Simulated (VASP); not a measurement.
Wanted: the native input for a VASP 6.6.1 run.

| Quantity | Value |
| --- | --- |
| Task | G0W0 quasiparticle levels |
| Functional | r2SCAN |
| Potentials or basis | VASP PAW PBE potentials, release 64 (Pb_d_GW, S_GW) |
| Cutoff | 500 eV |
| k mesh | 4 × 4 × 4 |
| Occupations | gaussian, width 0.01 eV |
| Spin | no spin polarisation |
| Dipole correction | no |
| GW scheme | G0W0 |
| GW iterations | 1 |
| Cutoff of the response function | 150 |
| Frequency points | 96 |
| Empty bands | 69 |
| Further INCAR settings | ALGO = EVGW0; EDIFF = 1e-08; NBANDS = 80 |

Crystal: PbS.

```xyz
2
Lattice="0.0000 2.9706 2.9706 2.9706 0.0000 2.9706 2.9706 2.9706 0.0000" Properties=species:S:1:pos:R:3 pbc="T T T"
Pb    0.0000    0.0000    0.0000
S     2.9706    2.9706    2.9706
```

One way to write it, as run:

POSCAR

```
PbS
1.0
    0.0000000000      2.9705683225      2.9705683225
    2.9705683225      0.0000000000      2.9705683225
    2.9705683225      2.9705683225      0.0000000000
Pb S
1 1
Direct
    0.0000000000      0.0000000000      0.0000000000
    0.5000000000      0.5000000000      0.5000000000
```

INCAR.step1

```
SYSTEM = PbS
PREC = Accurate ; ENCUT = 500
EDIFF = 1E-8 ; ISMEAR = 0
SIGMA = 0.01 ; LREAL = .FALSE.
LASPH = .TRUE. ; NELM = 80
ALGO = Normal ; LWAVE = .TRUE.
LCHARG = .FALSE. ; METAGGA = R2SCAN
LMIXTAU = .TRUE.
```

INCAR.step2

```
SYSTEM = PbS
PREC = Accurate ; ENCUT = 500
EDIFF = 1E-8 ; ISMEAR = 0
SIGMA = 0.01 ; LREAL = .FALSE.
LASPH = .TRUE. ; NELM = 1
ALGO = Exact ; LWAVE = .TRUE.
LCHARG = .FALSE. ; METAGGA = R2SCAN
LMIXTAU = .TRUE. ; NBANDS = 80
LOPTICS = .TRUE. ; ISTART = 1
```

INCAR.step3

```
SYSTEM = PbS
PREC = Accurate ; ENCUT = 500
EDIFF = 1E-8 ; ISMEAR = 0
SIGMA = 0.01 ; LREAL = .FALSE.
LASPH = .TRUE. ; ALGO = EVGW0
LWAVE = .FALSE. ; LCHARG = .FALSE.
METAGGA = R2SCAN ; LMIXTAU = .TRUE.
NELMGW = 1 ; NBANDS = 80
ENCUTGW = 150.0 ; NOMEGA = 96
PRECFOCK = Fast ; ISTART = 1
NBANDSGW = 19 ; OMEGAMAX = 20
```

KPOINTS

```
Automatic mesh
0
G
  4 4 4
  0 0 0
```

Potentials or basis: VASP PAW PBE potentials, release 64 (Pb_d_GW, S_GW).

Run with:

```sh
$ cat potpaw_PBE.64/Pb_d_GW/POTCAR potpaw_PBE.64/S_GW/POTCAR > POTCAR
$ cp INCAR.step1 INCAR
$ mpirun -np 1 vasp_std > vasp.out
$ cp INCAR.step2 INCAR
$ mpirun -np 1 vasp_std > vasp.out
$ cp INCAR.step3 INCAR
$ mpirun -np 1 vasp_std > vasp.out
```

It gave:

| Quantity | Value |
| --- | --- |
| Quasiparticle gap | 0.77 eV |
| Least direct quasiparticle gap | 0.77 eV |
| Band gap of the starting levels on the mesh | 0.64 eV |
| Least direct gap of the starting levels on the mesh | 0.64 eV |

Caveat: the k points lie up to 0.46 Å⁻¹ apart; bands, screening cutoff and mesh are small and nothing is extrapolated, so the quasiparticle values aren't converged; spin-orbit coupling is left out, which moves the levels of the heavy elements.

It took 8.7 min on 1 thread of Intel(R) Xeon(R) Platinum 8259CL CPU @ 2.50GHz (Skylake/Cascade Lake) (shared host), peak memory 0.59 GiB.
